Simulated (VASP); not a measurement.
# IrO2: single point with PBEsol

IrO2:

```xyz
6
Lattice="4.5051 0.0000 0.0000 0.0000 4.5051 0.0000 0.0000 0.0000 3.1586" Properties=species:S:1:pos:R:3 pbc="T T T"
Ir    0.0000    0.0000    0.0000
Ir    2.2525    2.2525    1.5793
O     1.3862    1.3862    0.0000
O     0.8663    3.6388    1.5793
O     3.1189    3.1189    0.0000
O     3.6388    0.8663    1.5793
```

```json
{"Program": "VASP 6.6.1", "Task": "single point", "Functional": "PBEsol", "Potentials or basis": "VASP PAW PBE potentials, release 64 (Ir_sv_GW, O)", "Cutoff": "700 eV", "k mesh": "4 × 4 × 6", "Occupations": "gaussian, width 0.1 eV", "Spin": "no spin polarisation"}
```

| Item | Value |
| --- | --- |
| Pressure | -4.9 GPa |
| Largest force | 0.164 eV/Å |
| Band gap on the k mesh | zero (bands 29 and 30 overlap by 1.34 eV) |

Forces in eV/Å, atoms in the order of the input:
```
Ir   0.000  0.000  0.000
Ir   0.000  0.000  0.000
O    0.116  0.116  0.000
O   -0.116  0.116  0.000
O   -0.116 -0.116  0.000
O    0.116 -0.116  0.000
```

Stress tensor (GPa, compression positive):
```
-4.84  0.00  0.00
 0.00 -4.84  0.00
 0.00  0.00 -4.96
```

Levels at points of the mesh, in eV from the Fermi level:
```
           k point  band 26  band 27  band 28  band 29  band 30  band 31  band 32  band 33
(0.00, 0.00, 0.00)    -2.41    -2.34    -2.28    -2.23     0.78     1.29     4.10     4.15
(0.50, 0.00, 0.00)    -1.65    -1.26    -1.26    -0.27    -0.27     3.53     3.53     3.63
(0.50, 0.50, 0.00)    -2.51    -2.37    -2.37     0.25     0.25     2.52     2.52     4.14
(0.00, 0.00, 0.50)    -1.85    -0.66    -0.66     0.27     0.27     2.31     2.31     2.78
(0.50, 0.00, 0.50)    -2.76    -1.73    -1.73     0.56     0.56     1.16     1.16     4.60
(0.50, 0.50, 0.50)    -1.76    -1.20    -1.20    -0.48    -0.48     2.26     2.26     3.26
```

Wall time 54 s on 1 thread of AMD EPYC 7R13 Processor (Zen 3), on a shared host, peak memory 0.22 GiB.

Caveat: the cell stands under tension; the PAW data sets were made with another functional, which shifts forces and pressure a little; spin-orbit coupling is left out, which moves the levels of the heavy elements.
